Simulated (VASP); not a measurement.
Here is a VASP 6.6.1 calculation.

The input POSCAR:

```
YHg
1.0
    3.6295600000      0.0154400000     -0.0156200000
    0.0154400000      3.6201700000     -0.0271500000
   -0.0156200000     -0.0271500000      3.7223900000
Y Hg
1 1
Direct
    0.5248700000      0.4935900000      0.5053000000
    0.9978584063      0.0153013359      0.0040383626
```

File INCAR.step1:

```
  PREC = Accurate
  ENCUT = 520
  ISMEAR = -1
  SIGMA = 0.05
  LREAL = False
  LASPH = True
  NELM = 80
  NBANDS = 18
  GGA = PE
  ALGO = Normal
  EDIFF = 1E-4
  LWAVE = True
  LCHARG = False
```

The input INCAR.step2:

```
  PREC = Accurate
  ENCUT = 520
  EDIFF = 1E-6
  ISMEAR = -1
  SIGMA = 0.05
  LREAL = False
  LASPH = True
  NELM = 80
  ALGO = Normal
  ISIF = 2
  LWAVE = False
  LCHARG = True
  METAGGA = R2SCAN
  LMIXTAU = True
  LELF = True
  LVHAR = True
  NBANDS = 18
  ISTART = 1
```

Contents of KPOINTS:

```
regular mesh
0
Gamma
  6 6 5
```

Potentials or basis: VASP PAW PBE potentials, release 64 (Y_sv, Hg).

The run is started by

```sh
$ cat potpaw_PBE.64/Y_sv/POTCAR potpaw_PBE.64/Hg/POTCAR > POTCAR
$ cp INCAR.step1 INCAR
$ mpirun -np 1 vasp_std > vasp.out
$ cp INCAR.step2 INCAR
$ mpirun -np 1 vasp_std > vasp.out
```

(1) What does it give for the largest force?

(2) Estimate the pressure.

Results:

(1) 0.362 eV/Å.

(2) 3.5 GPa.

Caveat: the PAW data sets were made with another functional, which shifts forces and pressure a little.

A run of the r2SCAN single point behind this (2 atoms in its input) took 2 min (wall time) on one MPI rank of Intel Xeon 6975P-C (Granite Rapids). The host was shared, so the time is rough.
